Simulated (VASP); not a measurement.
# GeSe in VASP: a series of runs

GeSe is run at these levels: r2SCAN; tasks: single point.

All numbers are computed with VASP 6.6.1; they aren't measurements. Logs are shortened: lines on timing, memory, paths and dates and some standing lists are left out, and cuts for length are marked.

### Step 1. The cell of the first run

The cell holds a slab with vacuum, 4 atoms: a = 4.538 Å, b = 3.767 Å, c = 28.590 Å, α = 90.00°, β = 90.00°, γ = 90.00°.

### Step 2. Single point, r2SCAN (uniaxial x strain -4.0%)

POSCAR

```
GeSe
1.0
    4.5379160981      0.0000000000      0.0000000000
    0.0000000000      3.7666806708      0.0000000000
    0.0000000000      0.0000000000     28.5898018004
Ge Se
2 2
Direct
    0.1092682993      0.0000000000      0.3772931274
    0.6092682993      0.5000000000      0.2872795105
    0.4907317007      0.5000000000      0.3736735752
   -0.0092682993      0.0000000000      0.2908990627
```

INCAR.step1

```
PREC = Accurate
ENCUT = 450
ISMEAR = 0
SIGMA = 0.01
LREAL = F
LASPH = T
NELM = 120
LDIPOL = T
IDIPOL = 3
DIPOL = 0.5 0.5 0.332
NBANDS = 28
GGA = PE
ALGO = Normal
EDIFF = 1E-5
LWAVE = T
LCHARG = F
GGA_COMPAT = F
NELMDL = -8
```

INCAR.step2

```
PREC = Accurate
ENCUT = 450
EDIFF = 1E-6
ISMEAR = 0
SIGMA = 0.01
LREAL = F
LASPH = T
NELM = 120
ALGO = Normal
ISIF = 2
LWAVE = F
LCHARG = F
LDIPOL = T
IDIPOL = 3
DIPOL = 0.5 0.5 0.332
METAGGA = R2SCAN
LMIXTAU = T
NBANDS = 28
ISTART = 1
GGA_COMPAT = F
```

KPOINTS

```
Automatic mesh
0
Gamma
  6 8 1
```

Potentials or basis: VASP PAW PBE potentials, release 64 (Ge_d, Se).

The run is started by

```sh
$ cat potpaw_PBE.64/Ge_d/POTCAR potpaw_PBE.64/Se/POTCAR > POTCAR
$ cp INCAR.step1 INCAR
$ mpirun -np 1 vasp_std > vasp.out
$ cp INCAR.step2 INCAR
$ mpirun -np 1 vasp_std > vasp.out
```

OUTCAR:

```text
PREC = Accurate
   ENCUT = 450
   EDIFF = 1E-6
   ISMEAR = 0
   LREAL = F
   LASPH = T
   NELM = 120
   ISIF = 2
   METAGGA = R2SCAN
   ISTART = 1

 ion  position               nearest neighbor table
   1  0.109  0.000  0.377-   4 2.53   3 2.56   3 2.56
   2  0.609  0.500  0.287-   3 2.53   4 2.56   4 2.56
   3  0.491  0.500  0.374-   2 2.53   1 2.56   1 2.56
   4  0.991  0.000  0.291-   1 2.53   2 2.56   2 2.56

  LATTYP: Found a simple orthorhombic cell.
 ALAT       =     3.7666806708
 B/A-ratio  =     1.2047520071
 C/A-ratio  =     7.5901846477

  Lattice vectors:

 A1 = (   0.0000000000,  -3.7666806708,   0.0000000000)
 A2 = (   4.5379160981,   0.0000000000,   0.0000000000)
 A3 = (   0.0000000000,   0.0000000000,  28.5898018004)

Analysis of symmetry for initial positions (statically):
=====================================================================
 Subroutine PRICEL returns:
 Original cell was already a primitive cell.

 Routine SETGRP: Setting up the symmetry group for a
 simple orthorhombic supercell.

 Subroutine GETGRP returns: Found  4 space group operations
 (whereof  2 operations were pure point group operations)
 out of a pool of  8 trial point group operations.

The static configuration has the point symmetry C_1h.
 The point group associated with its full space group is C_2v.

Analysis of symmetry for dynamics (positions and initial velocities):
=====================================================================
 Subroutine PRICEL returns:
 Original cell was already a primitive cell.

 Routine SETGRP: Setting up the symmetry group for a
 simple orthorhombic supercell.

 Subroutine GETGRP returns: Found  4 space group operations
 (whereof  2 operations were pure point group operations)
 out of a pool of  8 trial point group operations.

The dynamic configuration has the point symmetry C_1h.
 The point group associated with its full space group is C_2v.

 Subroutine INISYM returns: Found  4 space group operations
 (whereof  2 operations are pure point group operations),
 and found     1 'primitive' translations

----------------------------------------------------------------------------------------

                                     Primitive cell

  volume of cell :     488.6821

  direct lattice vectors                    reciprocal lattice vectors
     4.537916098  0.000000000  0.000000000     0.220365467  0.000000000  0.000000000
     0.000000000  3.766680671  0.000000000     0.000000000  0.265485739  0.000000000
     0.000000000  0.000000000 28.589801800     0.000000000  0.000000000  0.034977507

  length of vectors
     4.537916098  3.766680671 28.589801800     0.220365467  0.265485739  0.034977507

  position of ions in fractional coordinates (direct lattice)
     0.109268299  0.000000000  0.377293127
     0.609268299  0.500000000  0.287279510
     0.490731701  0.500000000  0.373673575
     0.990731701  0.000000000  0.290899063

  ion indices of the primitive-cell ions
   primitive index   ion index
                 1           1
                 2           2
                 3           3
                 4           4

----------------------------------------------------------------------------------------

 KPOINTS: Automatic mesh

Automatic generation of k-mesh.
 Grid dimensions read from file:
 generate k-points for:    6    8    1

 Generating k-lattice:

  Cartesian coordinates                     Fractional coordinates (reciprocal lattice)
     0.036727578  0.000000000  0.000000000     0.166666667  0.000000000  0.000000000
     0.000000000  0.033185717  0.000000000     0.000000000  0.125000000  0.000000000
     0.000000000  0.000000000  0.034977507     0.000000000  0.000000000  1.000000000

  Length of vectors
     0.036727578  0.033185717  0.034977507

  Shift w.r.t. Gamma in fractional coordinates (k-lattice)
     0.000000000  0.000000000  0.000000000

 Subroutine IBZKPT returns following result:
 ===========================================

 Found     20 irreducible k-points:

 Following reciprocal coordinates:
            Coordinates               Weight
  0.000000  0.000000  0.000000      1.000000
  0.166667  0.000000  0.000000      2.000000
  0.333333  0.000000  0.000000      2.000000
  0.500000  0.000000  0.000000      1.000000
  0.000000  0.125000  0.000000      2.000000
  0.166667  0.125000  0.000000      4.000000
[... 12 lines left out ...]
  0.333333  0.500000  0.000000      2.000000
  0.500000  0.500000  0.000000      1.000000
   k-points           NKPTS =     20   k-points in BZ     NKDIM =     20   number of bands    NBANDS=     28
   number of dos      NEDOS =    301   number of ions     NIONS =      4
   total plane-waves  NPLWV = 179200
   dimension x,y,z NGX =    32 NGY =   28 NGZ =  200
   dimension x,y,z NGXF=    64 NGYF=   56 NGZF=  400
   ions per type =               2   2
   NGX,Y,Z   is equivalent  to a cutoff of  11.72, 12.36, 11.63 a.u.
   NGXF,Y,Z  is equivalent  to a cutoff of  23.45, 24.72, 23.26 a.u.
 SYSTEM =  unknown system
   PREC   = accura    normal or accurate (medium, high low for compatibility)
   ISTART =      1    job   : 0-new  1-cont  2-samecut
   ICHARG =      0    charge: 1-file 2-atom 10-const
   ISPIN  =      1    spin polarized calculation?
   LNONCOLLINEAR =      F non collinear calculations
   LSORBIT =      F    spin-orbit coupling
   LASPH  =      T    aspherical Exc in radial PAW
   ENCUT  =  450.0 eV  33.07 Ry    5.75 a.u.   7.85  6.52 49.45*2*pi/ulx,y,z
   NELM   =    120;   NELMIN=  2; NELMDL=  0     # of ELM steps
   EDIFF  = 0.1E-05   stopping-criterion for ELM
   LREAL  =      F    real-space projection
   EDIFFG = 0.1E-04   stopping-criterion for IOM
   NSW    =      0    number of steps for IOM
   IBRION =     -1    ionic relax: 0-MD 1-quasi-New 2-CG
   NFREE  =      0    steps in history (QN), initial steepest desc. (CG)
   ISIF   =      2    stress and relaxation
   ISYM   =      2    0-nonsym 1-usesym 2-fastsym
   POTIM  = 0.5000    time-step for ionic-motion
   TEBEG  =    0.0;   TEEND  =   0.0 temperature during run
   PSTRESS=    0.0 pullay stress
   NELECT =      40.0000    total number of electrons
   NUPDOWN=      -1.0000    fix difference up-down
   EMIN   =  10.00;   EMAX   =-10.00  energy-range for DOS
   EFERMI =   0.00;   METHOD = LEGACY
   ISMEAR =     0;   SIGMA  =   0.01  broadening in eV -4-tet -1-fermi 0-gaus
   EFERMI_NEDOS =   21; number of points for ismear=-14 and -15
   IALGO  =     38    algorithm
   IMIX   =      4    mixing-type and parameters
     AMIX     =   0.40;   BMIX     =  1.00
     AMIX_MAG =   1.60;   BMIX_MAG =  1.00
  volume/ion in A,a.u.               =     122.17       824.45
  Fermi-wavevector in a.u.,A,eV,Ry     =   0.710809  1.343234  6.874329  0.505249
  Thomas-Fermi vector in A             =   1.797754
   LORBIT       =      0    0 simple, 1 ext, 2 COOP (PROOUT), +10 PAW based schemes
   METAGGA = R2SCAN    functional components
   LHFCALC =     F    Hartree Fock is set to
   AEXX    =    0.0000 exact exchange contribution
   IVDW    =     0    specifies the selected vdW correction
   LEPSILON=     F    determine dielectric tensor
   LRPA    =     F    only Hartree local field effects (RPA)
 non-spin polarized calculation
 Gauss-broadening in eV      SIGMA  =   0.01
  energy-cutoff  :      450.00
  volume of cell :      488.68
 maximum number of plane-waves:     10642
 NGX is ok and might be reduce to    32
   NGX = 15   NGY = 13   NGZ = 99

 dipolmoment           0.000000      0.000000      0.000000 electrons x Angstroem

 number of electron      39.9999969 magnetization

 dipolmoment           0.000000      0.000000     -0.000001 electrons x Angstroem

 Free energy of the ion-electron system (eV)
  ---------------------------------------------------
  ext. energy  EPLUGINS =         0.00000000
  ---------------------------------------------------
  free energy    TOTEN  =       -56.91703693 eV

  energy without entropy =      -56.91703693  energy(sigma->0) =      -56.91703693

 E-fermi :  -3.2248     XC(G=0):  -2.2891

 val. band max:       -3.2673137831   @ k =   0.3333   0.0000   0.0000
 cond. band min:      -1.6545709333   @ k =   0.0000   0.3750   0.0000
 fundamental gap:      1.6127428499
 Fermi energy:        -3.2248129168

 k-point     1 :       0.0000    0.0000    0.0000
  band No.  band energies     occupation
      1     -28.2925      2.00000
      2     -28.2888      2.00000
      3     -28.2861      2.00000
      4     -28.2853      2.00000
      5     -28.2526      2.00000
      6     -28.2445      2.00000
[... 20 lines left out ...]
     27       1.8577      0.00000
     28       2.4574      0.00000

 k-point     2 :       0.1667    0.0000    0.0000
  band No.  band energies     occupation
      1     -28.2920      2.00000
      2     -28.2889      2.00000
      3     -28.2865      2.00000
      4     -28.2857      2.00000
      5     -28.2517      2.00000
      6     -28.2447      2.00000
[... 20 lines left out ...]
     27       2.0389      0.00000
     28       2.2063      0.00000

 k-point     3 :       0.3333    0.0000    0.0000
  band No.  band energies     occupation
      1     -28.2906      2.00000
      2     -28.2888      2.00000
      3     -28.2873      2.00000
      4     -28.2870      2.00000
      5     -28.2495      2.00000
      6     -28.2455      2.00000
[... 20 lines left out ...]
     27       2.4085      0.00000
     28       2.6520      0.00000

 k-point     4 :       0.5000    0.0000    0.0000
  band No.  band energies     occupation
      1     -28.2887      2.00000
      2     -28.2887      2.00000
      3     -28.2882      2.00000
      4     -28.2882      2.00000
      5     -28.2472      2.00000
      6     -28.2470      2.00000
[... 454 lines left out ...]
     27       3.7511      0.00000
     28       3.7513      0.00000

 k-point    19 :       0.3333    0.5000    0.0000
  band No.  band energies     occupation
      1     -28.2965      2.00000
      2     -28.2965      2.00000
      3     -28.2787      2.00000
      4     -28.2787      2.00000
      5     -28.2471      2.00000
      6     -28.2470      2.00000
[... 20 lines left out ...]
     27       3.3613      0.00000
     28       3.3613      0.00000

 k-point    20 :       0.5000    0.5000    0.0000
  band No.  band energies     occupation
      1     -28.2969      2.00000
      2     -28.2969      2.00000
      3     -28.2788      2.00000
      4     -28.2788      2.00000
      5     -28.2470      2.00000
      6     -28.2468      2.00000
[... 20 lines left out ...]
     27       3.9778      0.00000
     28       3.9778      0.00000

------------------------ aborting loop because EDIFF is reached ----------------------------------------

 vacuum level on the upper side and lower side of the slab       (xc-potential included)         0.009         0.008

  FORCE on cell =-STRESS in cart. coord.  units (eV):
  Direction    XX          YY          ZZ          XY          YZ          ZX
  --------------------------------------------------------------------------------------
  -------------------------------------------------------------------------------------
  Total        0.6794688      0.8192722     -0.0475473      0.0000000      0.0000000      0.0000000
  in kB        2.2276844      2.6860396     -0.1558870      0.0000000      0.0000000      0.0000000
  external PRESSURE =       1.5859457 kB  Pullay stress =       0.0000000 kB

 VOLUME and BASIS-vectors are now :
 -----------------------------------------------------------------------------
  energy-cutoff  :      450.00
  volume of cell :      488.68
      direct lattice vectors                 reciprocal lattice vectors
     4.537916098  0.000000000  0.000000000     0.220365467  0.000000000  0.000000000
     0.000000000  3.766680671  0.000000000     0.000000000  0.265485739  0.000000000
     0.000000000  0.000000000 28.589801800     0.000000000  0.000000000  0.034977507

 POSITION                                       TOTAL-FORCE (eV/Angst)
 -----------------------------------------------------------------------------------
      0.49585      0.00000     10.78674        -0.009934      0.000000      0.017131
      2.76481      1.88334      8.21326        -0.009934      0.000000     -0.017131
      2.22690      1.88334     10.68325         0.009934      0.000000      0.008327
      4.49586      0.00000      8.31675         0.009934      0.000000     -0.008327
 -----------------------------------------------------------------------------------
    total drift:                               -0.009341      0.000000     -0.000384

  FREE ENERGIE OF THE ION-ELECTRON SYSTEM (eV)
  ---------------------------------------------------
  free  energy   TOTEN  =       -56.9170369333 eV

  energy  without entropy=      -56.9170369333  energy(sigma->0) =      -56.91703693

 vacuum level on the upper side and lower side of the slab         1.685         1.685
```

Wall time 16 min (1 thread of Oxide Virtual Turin-like, shared host); peak memory 0.57 GiB.

Results:

| Quantity | Value |
| --- | --- |
| Free energy | -56.9170 eV |
| Largest force | 0.020 eV/Å |
| Band gap on the k mesh | 1.61 eV (least direct gap 1.97 eV) |

Forces in eV/Å, atoms in the order of the input:
```
Ge  -0.010  0.000  0.017
Ge  -0.010  0.000 -0.017
Se   0.010  0.000  0.008
Se   0.010  0.000 -0.008
```

Levels at points of the mesh, in eV from the valence-band top:
```tsv
k point	band 18	band 19	band 20	band 21	band 22	band 23
(0.00, 0.00, 0.00)	-1.76	-1.53	-0.26	1.72	3.10	3.65
(0.50, 0.00, 0.00)	-1.94	-0.26	-0.26	2.25	2.25	3.54
(0.00, 0.50, 0.00)	-2.37	-1.15	-1.15	1.83	1.83	2.55
(0.50, 0.50, 0.00)	-3.81	-1.47	-1.47	3.49	3.49	5.20
```

Caveat: the cell differs from its parent crystal (uniaxial x strain -4.0%); the PAW data sets were made with another functional, which shifts forces and pressure a little.

### Step 3. Single point, r2SCAN (uniaxial x strain -3.0%)

POSCAR

```
GeSe
1.0
    4.5851860575      0.0000000000      0.0000000000
    0.0000000000      3.7666806708      0.0000000000
    0.0000000000      0.0000000000     28.5898018004
Ge Se
2 2
Direct
    0.1113570454      0.0000000000      0.3774564952
    0.6113570454      0.5000000000      0.2871161427
    0.4886429546      0.5000000000      0.3733498411
   -0.0113570454      0.0000000000      0.2912227968
```

INCAR.step1

```
SYSTEM = GeSe
ALGO = Normal
DIPOL = 0.5 0.5 0.332
EDIFF = 1E-5
ENCUT = 450
GGA = PE
GGA_COMPAT = .False.
IDIPOL = 3
ISMEAR = 0
LASPH = .True.
LCHARG = .False.
LDIPOL = .True.
LREAL = .False.
LWAVE = .True.
NBANDS = 28
NELM = 120
NELMDL = -8
PREC = Accurate
SIGMA = 0.01
```

INCAR.step2

```
SYSTEM = GeSe
ALGO = Normal
DIPOL = 0.5 0.5 0.332
EDIFF = 1E-6
ENCUT = 450
GGA_COMPAT = .False.
IDIPOL = 3
ISIF = 2
ISMEAR = 0
ISTART = 1
LASPH = .True.
LCHARG = .False.
LDIPOL = .True.
LMIXTAU = .True.
LREAL = .False.
LWAVE = .False.
METAGGA = R2SCAN
NBANDS = 28
NELM = 120
PREC = Accurate
SIGMA = 0.01
```

KPOINTS

```
k-points
0
Gamma
  6 8 1
  0 0 0
```

Potentials or basis: VASP PAW PBE potentials, release 64 (Ge_d, Se).

The run is started by

```sh
$ cat potpaw_PBE.64/Ge_d/POTCAR potpaw_PBE.64/Se/POTCAR > POTCAR
$ cp INCAR.step1 INCAR
$ mpirun -np 1 vasp_std > vasp.out
$ cp INCAR.step2 INCAR
$ mpirun -np 1 vasp_std > vasp.out
```

Run time: 17 min. Hardware: 1 thread of Oxide Virtual Turin-like, shared host; peak memory 0.57 GiB.

The run converged. Its results:

| Property | Result |
| --- | --- |
| Free energy | -56.9242 eV |
| Largest force | 0.017 eV/Å |
| Band gap on the k mesh | 1.68 eV (least direct gap 1.97 eV) |

Forces on the atoms (eV/Å):
```
Ge  -0.007  0.000  0.015
Ge  -0.007  0.000 -0.015
Se   0.007  0.000  0.005
Se   0.007  0.000 -0.005
```

Levels at points of the mesh, in eV from the valence-band top:
```tsv
k point	band 17	band 18	band 19	band 20	band 21	band 22	band 23	band 24
(0.00, 0.00, 0.00)	-2.84	-1.66	-1.46	-0.20	1.77	3.12	3.63	4.37
(0.50, 0.00, 0.00)	-1.90	-1.90	-0.27	-0.27	2.29	2.29	3.63	3.63
(0.00, 0.50, 0.00)	-2.32	-2.32	-1.14	-1.14	1.88	1.88	2.64	2.64
(0.50, 0.50, 0.00)	-3.73	-3.73	-1.38	-1.38	3.52	3.52	5.11	5.11
```

Caveat: the cell differs from its parent crystal (uniaxial x strain -3.0%); the PAW data sets were made with another functional, which shifts forces and pressure a little.
